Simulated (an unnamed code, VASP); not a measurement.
**Two plane-wave programs on Al2GaSb3**

File INCAR:

```
  PREC = Accurate
  ENCUT = 500
  EDIFF = 1E-6
  ISMEAR = 0
  SIGMA = 0.1
  LREAL = F
  LASPH = T
  NELM = 120
  ALGO = Normal
  ISIF = 2
  LWAVE = F
  LCHARG = T
  GGA = PE
  LELF = T
  LVHAR = T
  NBANDS = 41
  GGA_COMPAT = F
```

File KPOINTS:

```
regular mesh
0
Gamma
  4 4 4
```

Contents of POSCAR:

```
Al2GaSb3
1.0
    3.2011626600     -4.3812772600      0.0000000000
    3.2011626600      4.3812772600      0.0000000000
    0.0000000000      0.0000000000      6.1078365300
Al Ga Sb
2 1 3
Direct
    0.2001827200      0.2001827200      0.5000000000
    0.7998172800      0.7998172800      0.5000000000
    0.5000000000      0.5000000000      0.5000000000
    0.6875991200      0.3124008800      0.5000000000
    0.3124008800      0.6875991200      0.5000000000
    0.5000000000      0.5000000000      0.0000000000
```

Input for the unnamed code:

```yaml
crystal:
  lattice:
    - [3.20116266, -4.38127726, 0.0]
    - [3.20116266, 4.38127726, 0.0]
    - [0.0, 0.0, 6.10783653]
  atoms:
    - { symbol: Al, position: [0.20018272, 0.20018272, 0.5] }
    - { symbol: Al, position: [0.79981728, 0.79981728, 0.5] }
    - { symbol: Ga, position: [0.5, 0.5, 0.5] }
    - { symbol: Sb, position: [0.68759912, 0.31240088, 0.5] }
    - { symbol: Sb, position: [0.31240088, 0.68759912, 0.5] }
    - { symbol: Sb, position: [0.5, 0.5, 0.0] }
basis:
  ecutwfc: 420
kpoints:
  mp_grid: { grid: [4, 4, 4] }
hamiltonian:
  xc: pbe
scf:
  occupations: { method: gaussian, width: 0.1 }
  lower_state_search: "off"
output:
  forces: true
  stress: true
  eigenvalues: true
```

Alike in both runs: task single point; functional PBE; k mesh 4 × 4 × 4; occupations gaussian, width 0.1 eV; no spin polarisation.

|  | VASP | unnamed code |
| --- | --- | --- |
| version | VASP 6.6.1 | unnamed code |
| potentials or method | VASP PAW PBE potentials, release 64 (Al, Ga_d, Sb_d_GW) | scalar-relativistic, plane waves, PAW |
| plane-wave cutoff (eV) | 500 | 420 |
| valence electrons in the cell | 64 | 64 |

VASP gave:

| Quantity | Value |
| --- | --- |
| gap on the k mesh at the Fermi level (eV) | none |
| rms of the force components (eV/Å) | 18.260 |

**Question.** What did the unnamed code give for the same quantities?

**Answer.** gap on the k mesh at the Fermi level (eV): none; rms of the force components (eV/Å): 18.337.

Atom by atom the forces differ by 0.099 eV/Å (rms over components). A gap of «none» marks a metal or a gap that the smearing closes. The functional is the same, so the differences come from potentials, cutoffs and numerics.

Neither program's run includes spin-orbit coupling.

Cost of the runs:

- unnamed code: 8 s of wall time on 1 thread of an Arm Neoverse V2, started by `dft run input.yaml --threads 1 --pin off --max-ram 2560MiB --backend cpu --events-out ev --progress --plain --runs-dir out`.

Each run was timed once on a host shared with other jobs, which can slow it. A run may also have computed things that aren't shown. The unnamed code was a development build. These times show the scale of the cost.
